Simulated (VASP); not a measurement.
# CoSi2 (Fm-3m) in VASP: notebook

CoSi2 is run at these levels: PBE; tasks: single point, relaxation of cell and atoms.

Program: VASP 6.6.1. These are calculated values, not measurements. Logs are shortened: lines on timing, memory, paths and dates and some standing lists are left out, and cuts for length are marked.

## Step 1: The cell of the first run

Symmetry: Fm-3m, No. 225, cubic system. The conventional cell has a = 5.313 Å, b = 5.313 Å, c = 5.313 Å, α = 90.00°, β = 90.00°, γ = 90.00°. Within 3.0 Å of Co (site symmetry m-3m) lie 8 Si at 2.30 Å. Si (site symmetry -43m) has 4 Co at 2.30 Å and 6 Si at 2.66 Å within 3.0 Å.

## Step 2: Single point, PBE

The input, INCAR:

```
PREC     = Accurate       # precision mode
ENCUT    = 600            # plane-wave cutoff, eV
EDIFF    = 1E-6           # SCF threshold, eV
ISMEAR   = 0              # smearing method
SIGMA    = 0.1            # smearing width, eV
LREAL    = False          # projectors in reciprocal space
LASPH    = True           # aspherical terms in the spheres
NELM     = 120            # most SCF steps
ALGO     = Normal         # electronic algorithm
ISIF     = 2              # what is computed and relaxed
LWAVE    = False          # write WAVECAR
LCHARG   = True           # write CHGCAR
GGA      = PE             # functional
LELF     = True           # ELF
LVHAR    = True         
NBANDS   = 16             # bands
GGA_COMPAT= False
```

The input, KPOINTS:

```
regular mesh
0
Gamma
  6 6 6
```

The input, POSCAR:

```
CoSi2
1.0
    0.0000000000      2.6564197500      2.6564197500
    2.6564197500      0.0000000000      2.6564197500
    2.6564197500      2.6564197500      0.0000000000
Co Si
1 2
Direct
    0.0000000000      0.0000000000      0.0000000000
    0.7500000000      0.7500000000      0.7500000000
    0.2500000000      0.2500000000      0.2500000000
```

Potentials or basis: VASP PAW PBE potentials, release 64 (Co, Si).

Started as:

```console
$ cat potpaw_PBE.64/Co/POTCAR potpaw_PBE.64/Si/POTCAR > POTCAR
$ mpirun -np 1 vasp_std > vasp.out
```

OUTCAR:

```text
PREC = Accurate
   ENCUT = 600
   EDIFF = 1E-6
   ISMEAR = 0
   LREAL = False
   LASPH = True
   NELM = 120
   ISIF = 2
   GGA = PE

 ion  position               nearest neighbor table
   1  0.000  0.000  0.000-   2 2.30   3 2.30   2 2.30   2 2.30   2 2.30   3 2.30   3 2.30   3 2.30

   2  0.750  0.750  0.750-   1 2.30   1 2.30   1 2.30   1 2.30   3 2.66   3 2.66   3 2.66   3 2.66
                             3 2.66   3 2.66
   3  0.250  0.250  0.250-   1 2.30   1 2.30   1 2.30   1 2.30   2 2.66   2 2.66   2 2.66   2 2.66
                             2 2.66   2 2.66

  LATTYP: Found a face centered cubic cell.
 ALAT       =     5.3128395000

  Lattice vectors:

 A1 = (   0.0000000000,   2.6564197500,   2.6564197500)
 A2 = (   2.6564197500,   0.0000000000,   2.6564197500)
 A3 = (   2.6564197500,   2.6564197500,   0.0000000000)

Analysis of symmetry for initial positions (statically):
=====================================================================
 Subroutine PRICEL returns:
 Original cell was already a primitive cell.

 Routine SETGRP: Setting up the symmetry group for a
 face centered cubic supercell.

 Subroutine GETGRP returns: Found 48 space group operations
 (whereof 48 operations were pure point group operations)
 out of a pool of 48 trial point group operations.

The static configuration has the point symmetry O_h .

Analysis of symmetry for dynamics (positions and initial velocities):
=====================================================================
 Subroutine PRICEL returns:
 Original cell was already a primitive cell.

 Routine SETGRP: Setting up the symmetry group for a
 face centered cubic supercell.

 Subroutine GETGRP returns: Found 48 space group operations
 (whereof 48 operations were pure point group operations)
 out of a pool of 48 trial point group operations.

The dynamic configuration has the point symmetry O_h .

 Subroutine INISYM returns: Found 48 space group operations
 (whereof 48 operations are pure point group operations),
 and found     1 'primitive' translations

----------------------------------------------------------------------------------------

                                     Primitive cell

  volume of cell :      37.4904

  direct lattice vectors                    reciprocal lattice vectors
     0.000000000  2.656419750  2.656419750    -0.188223266  0.188223266  0.188223266
     2.656419750  0.000000000  2.656419750     0.188223266 -0.188223266  0.188223266
     2.656419750  2.656419750  0.000000000     0.188223266  0.188223266 -0.188223266

  length of vectors
     3.756744838  3.756744838  3.756744838     0.326012259  0.326012259  0.326012259

  position of ions in fractional coordinates (direct lattice)
     0.000000000  0.000000000  0.000000000
     0.750000000  0.750000000  0.750000000
     0.250000000  0.250000000  0.250000000

  ion indices of the primitive-cell ions
   primitive index   ion index
                 1           1
                 2           2
                 3           3

----------------------------------------------------------------------------------------

 KPOINTS: regular mesh

Automatic generation of k-mesh.
 Grid dimensions read from file:
 generate k-points for:    6    6    6

 Generating k-lattice:

  Cartesian coordinates                     Fractional coordinates (reciprocal lattice)
    -0.031370544  0.031370544  0.031370544     0.166666667  0.000000000  0.000000000
     0.031370544 -0.031370544  0.031370544     0.000000000  0.166666667  0.000000000
     0.031370544  0.031370544 -0.031370544     0.000000000  0.000000000  0.166666667

  Length of vectors
     0.054335377  0.054335377  0.054335377

  Shift w.r.t. Gamma in fractional coordinates (k-lattice)
     0.000000000  0.000000000  0.000000000

 Subroutine IBZKPT returns following result:
 ===========================================

 Found     16 irreducible k-points:

 Following reciprocal coordinates:
            Coordinates               Weight
  0.000000  0.000000  0.000000      1.000000
  0.166667  0.000000  0.000000      8.000000
  0.333333  0.000000  0.000000      8.000000
  0.500000  0.000000  0.000000      4.000000
  0.166667  0.166667  0.000000      6.000000
  0.333333  0.166667  0.000000     24.000000
[... 8 lines left out ...]
 -0.333333  0.333333  0.166667     24.000000
 -0.333333  0.500000  0.166667     12.000000
   k-points           NKPTS =     16   k-points in BZ     NKDIM =     16   number of bands    NBANDS=     16
   number of dos      NEDOS =    301   number of ions     NIONS =      3
   total plane-waves  NPLWV =  27000
   dimension x,y,z NGX =    30 NGY =   30 NGZ =   30
   dimension x,y,z NGXF=    60 NGYF=   60 NGZF=   60
   ions per type =               1   2
   NGX,Y,Z   is equivalent  to a cutoff of  13.28, 13.28, 13.28 a.u.
   NGXF,Y,Z  is equivalent  to a cutoff of  26.55, 26.55, 26.55 a.u.
 SYSTEM =  unknown system
   PREC   = accura    normal or accurate (medium, high low for compatibility)
   ISTART =      0    job   : 0-new  1-cont  2-samecut
   ICHARG =      2    charge: 1-file 2-atom 10-const
   ISPIN  =      1    spin polarized calculation?
   LNONCOLLINEAR =      F non collinear calculations
   LSORBIT =      F    spin-orbit coupling
   LASPH  =      T    aspherical Exc in radial PAW
   ENCUT  =  600.0 eV  44.10 Ry    6.64 a.u.   7.50  7.50  7.50*2*pi/ulx,y,z
   NELM   =    120;   NELMIN=  2; NELMDL= -5     # of ELM steps
   EDIFF  = 0.1E-05   stopping-criterion for ELM
   LREAL  =      F    real-space projection
   EDIFFG = 0.1E-04   stopping-criterion for IOM
   NSW    =      0    number of steps for IOM
   IBRION =     -1    ionic relax: 0-MD 1-quasi-New 2-CG
   NFREE  =      0    steps in history (QN), initial steepest desc. (CG)
   ISIF   =      2    stress and relaxation
   ISYM   =      2    0-nonsym 1-usesym 2-fastsym
   POTIM  = 0.5000    time-step for ionic-motion
   TEBEG  =    0.0;   TEEND  =   0.0 temperature during run
   PSTRESS=    0.0 pullay stress
   NELECT =      17.0000    total number of electrons
   NUPDOWN=      -1.0000    fix difference up-down
   EMIN   =  10.00;   EMAX   =-10.00  energy-range for DOS
   EFERMI =   0.00;   METHOD = LEGACY
   ISMEAR =     0;   SIGMA  =   0.10  broadening in eV -4-tet -1-fermi 0-gaus
   EFERMI_NEDOS =   21; number of points for ismear=-14 and -15
   IALGO  =     38    algorithm
   IMIX   =      4    mixing-type and parameters
     AMIX     =   0.40;   BMIX     =  1.00
     AMIX_MAG =   1.60;   BMIX_MAG =  1.00
  volume/ion in A,a.u.               =      12.50        84.33
  Fermi-wavevector in a.u.,A,eV,Ry     =   1.257721  2.376749 21.522553  1.581863
  Thomas-Fermi vector in A             =   2.391366
   LORBIT       =      0    0 simple, 1 ext, 2 COOP (PROOUT), +10 PAW based schemes
   GGA     = PE    functional components
   LHFCALC =     F    Hartree Fock is set to
   AEXX    =    0.0000 exact exchange contribution
   IVDW    =     0    specifies the selected vdW correction
   LEPSILON=     F    determine dielectric tensor
   LRPA    =     F    only Hartree local field effects (RPA)
 non-spin polarized calculation
 Gauss-broadening in eV      SIGMA  =   0.10
  energy-cutoff  :      600.00
  volume of cell :       37.49
 maximum number of plane-waves:      1272
   NGX = 15   NGY = 15   NGZ = 15

 number of electron      17.0000001 magnetization

 Free energy of the ion-electron system (eV)
  ---------------------------------------------------
  ext. energy  EPLUGINS =         0.00000000
  ---------------------------------------------------
  free energy    TOTEN  =       -19.27538086 eV

  energy without entropy =      -19.26698565  energy(sigma->0) =      -19.27118325

 E-fermi :  10.5598     XC(G=0): -11.8585

 val. band max:       10.1903115114   @ k =  -0.1667   0.1667   0.0000
 cond. band min:      10.5683749597   @ k =  -0.3333   0.1667   0.0000
 fundamental gap:      0.3780634483
 Fermi energy:        10.5597744975

 k-point     1 :       0.0000    0.0000    0.0000
  band No.  band energies     occupation
      1      -2.8910      2.00000
      2       6.2386      2.00000
      3       6.2386      2.00000
      4       6.2386      2.00000
      5       8.4400      2.00000
      6       8.4400      2.00000
[... 8 lines left out ...]
     15      16.1965      0.00000
     16      16.1965      0.00000

 k-point     2 :       0.1667    0.0000    0.0000
  band No.  band energies     occupation
      1      -2.4632      2.00000
      2       5.2973      2.00000
      3       6.3825      2.00000
      4       6.3825      2.00000
      5       8.3359      2.00000
      6       8.3359      2.00000
[... 8 lines left out ...]
     15      16.0355      0.00000
     16      16.8515      0.00000

 k-point     3 :       0.3333    0.0000    0.0000
  band No.  band energies     occupation
      1      -1.2157      2.00000
      2       3.1652      2.00000
      3       6.6462      2.00000
      4       6.6462      2.00000
      5       8.3692      2.00000
      6       8.3692      2.00000
[... 8 lines left out ...]
     15      18.4984      0.00000
     16      19.3184      0.00000

 k-point     4 :       0.5000    0.0000    0.0000
  band No.  band energies     occupation
      1       0.4857      2.00000
      2       1.0484      2.00000
      3       6.7335      2.00000
      4       6.7335      2.00000
      5       8.1987      2.00000
      6       8.7359      2.00000
[... 8 lines left out ...]
     15      20.9026      0.00000
     16      21.7136      0.00000
[... 172 lines left out ...]
 k-point    14 :       0.5000    0.3333    0.1667
  band No.  band energies     occupation
      1      -0.1449      2.00000
      2       3.3086      2.00000
      3       5.3857      2.00000
      4       6.1100      2.00000
      5       7.2464      2.00000
      6       8.2352      2.00000
[... 8 lines left out ...]
     15      20.2721      0.00000
     16      21.0171      0.00000

 k-point    15 :      -0.3333    0.3333    0.1667
  band No.  band energies     occupation
      1       1.5280      2.00000
      2       1.7923      2.00000
      3       5.0536      2.00000
      4       5.3211      2.00000
      5       7.6245      2.00000
      6       8.1825      2.00000
[... 8 lines left out ...]
     15      19.3589      0.00000
     16      22.9210      0.00000

 k-point    16 :      -0.3333    0.5000    0.1667
  band No.  band energies     occupation
      1       1.7125      2.00000
      2       2.8917      2.00000
      3       3.6228      2.00000
      4       5.1484      2.00000
      5       7.6210      2.00000
      6       8.2895      2.00000
[... 8 lines left out ...]
     15      21.5449      0.00000
     16      22.4432      0.00000

------------------------ aborting loop because EDIFF is reached ----------------------------------------

  FORCE on cell =-STRESS in cart. coord.  units (eV):
  Direction    XX          YY          ZZ          XY          YZ          ZX
  --------------------------------------------------------------------------------------
  -------------------------------------------------------------------------------------
  Total        1.1380908      1.1380908      1.1380908      0.0000000      0.0000000     -0.0000000
  in kB       48.6370709     48.6370709     48.6370709      0.0000000      0.0000000     -0.0000000
  external PRESSURE =      48.6370709 kB  Pullay stress =       0.0000000 kB

 VOLUME and BASIS-vectors are now :
 -----------------------------------------------------------------------------
  energy-cutoff  :      600.00
  volume of cell :       37.49
      direct lattice vectors                 reciprocal lattice vectors
     0.000000000  2.656419750  2.656419750    -0.188223266  0.188223266  0.188223266
     2.656419750  0.000000000  2.656419750     0.188223266 -0.188223266  0.188223266
     2.656419750  2.656419750  0.000000000     0.188223266  0.188223266 -0.188223266

 POSITION                                       TOTAL-FORCE (eV/Angst)
 -----------------------------------------------------------------------------------
      0.00000      0.00000      0.00000         0.000000     -0.000000     -0.000000
      3.98463      3.98463      3.98463         0.000000      0.000000      0.000000
      1.32821      1.32821      1.32821        -0.000000     -0.000000     -0.000000
 -----------------------------------------------------------------------------------
    total drift:                                0.000000     -0.000000     -0.000000

  FREE ENERGIE OF THE ION-ELECTRON SYSTEM (eV)
  ---------------------------------------------------
  free  energy   TOTEN  =       -19.2753808576 eV

  energy  without entropy=      -19.2669856523  energy(sigma->0) =      -19.27118325
```

Run time: 13 s. Hardware: 1 thread of Intel Xeon 8481C, shared host; peak memory 0.17 GiB.

Results:

```
Free energy            : -19.2754 eV
Pressure               : 4.9 GPa
Band gap on the k mesh : zero (an odd number of electrons rules out a gap without spin polarisation)
```

Caveat: the cell stands under pressure; an odd number of electrons without spin polarisation forces a metal; a magnetic or distorted state may lie lower. Spin polarisation is off, so any magnetic state and its effect on volume and gap are missing.

## Step 3: Relaxation of cell and atoms, PBE

The input, INCAR:

```
SYSTEM = CoSi2
PREC     = Accurate       ! precision mode
ENCUT    = 600            ! plane-wave cutoff, eV
EDIFF    = 1E-7           ! SCF threshold, eV
ISMEAR   = 0              ! smearing method
SIGMA    = 0.1            ! smearing width, eV
LREAL    = .False.        ! projectors in reciprocal space
LASPH    = .True.         ! aspherical terms in the spheres
NELM     = 120            ! most SCF steps
ALGO     = Normal         ! electronic algorithm
ISIF     = 3              ! what is computed and relaxed
LWAVE    = .False.        ! write WAVECAR
LCHARG   = .False.        ! write CHGCAR
GGA      = PE             ! functional
IBRION   = 2              ! ionic algorithm
NSW      = 60             ! ionic steps
EDIFFG   = -0.04          ! ionic threshold
GGA_COMPAT= .False.      
NELMIN   = 4
```

The input, KPOINTS:

```
regular mesh
0
Gamma
  6 6 6
  0 0 0
```

POSCAR is that of step 2.

Potentials or basis: VASP PAW PBE potentials, release 64 (Co, Si).

Started as:

```console
$ cat potpaw_PBE.64/Co/POTCAR potpaw_PBE.64/Si/POTCAR > POTCAR
$ mpirun -np 1 vasp_std > vasp.out
```

Wall time 35 s (1 thread of AMD EPYC (Zen 3), shared host); peak memory 0.14 GiB.

Results (log left out):

| Quantity | Value |
| --- | --- |
| Free energy | -19.2898 eV |
| Relaxed volume | 12.82 Å³/atom |
| Relaxed cell | a = 3.789 Å, b = 3.789 Å, c = 3.789 Å, α = 60.00°, β = 60.00°, γ = 60.00° |
| Space group after relaxing (to 0.1 Å) | Fm-3m (No. 225) |
| Energy gained by relaxing | 4.8 meV/atom |
| Ionic steps | 3 |
| Pressure after relaxing | 0.0 GPa |
| Band gap on the k mesh | zero (an odd number of electrons rules out a gap without spin polarisation) |

Step by step:
| step | energy change (eV) | largest force (eV/Å) | pressure (GPa) | volume (Å³) |
| --- | --- | --- | --- | --- |
| 1 | 0.0000 | 0.0000 | 4.86 | 37.49 |
| 2 | 0.0026 | 0.0000 | -4.75 | 39.58 |
| 3 | -0.0144 | 0.0000 | -0.03 | 38.47 |

Final structure:
```
Co Si
1.0
     0.00000    2.67940    2.67940
     2.67940    0.00000    2.67940
     2.67940    2.67940    0.00000
Co Si
1 2
Direct
  0.00000 0.00000 0.00000
  0.75000 0.75000 0.75000
  0.25000 0.25000 0.25000
```

Levels at points of the mesh, in eV from the Fermi level:
```tsv
k point	band 5	band 6	band 7	band 8	band 9	band 10	band 11	band 12
(0.00, 0.00, 0.00)	-2.03	-2.03	0.61	3.28	3.28	3.28	3.32	3.32
(0.50, 0.00, 0.00)	-2.29	-1.75	-1.75	-0.60	-0.60	2.56	3.28	3.28
(0.50, 0.50, 0.00)	-3.78	-2.07	-2.07	-2.03	-1.45	1.44	2.80	8.42
```

Caveat: an odd number of electrons without spin polarisation forces a metal; a magnetic or distorted state may lie lower. Spin polarisation is off, so any magnetic state and its effect on volume and gap are missing.

## Step 4: Single point, PBE

This run uses another cell than the first one, of 12.83 Å³/atom.

The input, INCAR:

```
ALGO = Normal
EDIFF = 1E-6
ENCUT = 600
GGA = PE
GGA_COMPAT = F
ISIF = 2
ISMEAR = 0
LASPH = T
LCHARG = T
LELF = T
LREAL = F
LVHAR = T
LWAVE = F
NBANDS = 16
NELM = 120
PREC = Accurate
SIGMA = 0.1
```

The input, KPOINTS:

```
k-points
0
Gamma
  6 6 6
```

The input, POSCAR:

```
CoSi2
1.0
    0.0000000000      2.6795376495      2.6795376495
    2.6795376495      0.0000000000      2.6795376495
    2.6795376495      2.6795376495      0.0000000000
Co Si
1 2
Direct
    0.0000000000      0.0000000000      0.0000000000
    0.7500000000      0.7500000000      0.7500000000
    0.2500000000      0.2500000000      0.2500000000
```

Started as:

```console
$ cat potpaw_PBE.64/Co/POTCAR potpaw_PBE.64/Si/POTCAR > POTCAR
$ mpirun -np 1 vasp_std > vasp.out
```

Wall time 15 s (1 thread of Intel Xeon 8481C, shared host); peak memory 0.17 GiB.

It converged, with:

```yaml
Free_energy: -19.2900 eV
Pressure: -0.1 GPa
Band_gap_on_the_k_mesh: zero (an odd number of electrons rules out a gap without spin polarisation)
```

Levels at points of the mesh, in eV from the Fermi level:
```tsv
k point	band 5	band 6	band 7	band 8	band 9	band 10	band 11	band 12	band 13	band 14
(0.00, 0.00, 0.00)	-2.03	-2.03	0.61	3.28	3.28	3.28	3.32	3.32	3.32	5.53
(0.50, 0.00, 0.00)	-2.29	-1.75	-1.75	-0.60	-0.60	2.56	3.28	3.28	4.21	10.23
(0.50, 0.50, 0.00)	-3.78	-2.07	-2.07	-2.03	-1.45	1.44	2.80	8.42	9.44	9.44
```

Caveat: an odd number of electrons without spin polarisation forces a metal; a magnetic or distorted state may lie lower.

## Step 5: Summary

| task | cell | gap on the mesh (eV) | pressure (GPa) |
| --- | --- | --- | --- |
| single point | a = 3.757 Å, angles 60.0°, 3 atoms | none | 4.9 |
| relaxation of cell and atoms | relaxed from a = 3.757 Å, angles 60.0°, 3 atoms | none | 0.0 |
| single point | a = 3.789 Å, angles 60.0°, 3 atoms | none | -0.1 |

Alike in all rows: level PBE; potentials or basis VASP PAW PBE potentials, release 64 (Co, Si); no spin polarisation; k mesh 6 × 6 × 6; cutoff (eV) 600; smearing gaussian 0.1 eV.

Caveats: an odd number of electrons without spin polarisation forces a metal; a magnetic or distorted state may lie lower; the cell stands under pressure (at least some runs).

Absolute energies hang on the potentials; compare differences alone.

The gap in the log of VASP goes by the Fermi energy; the results here count the filled bands.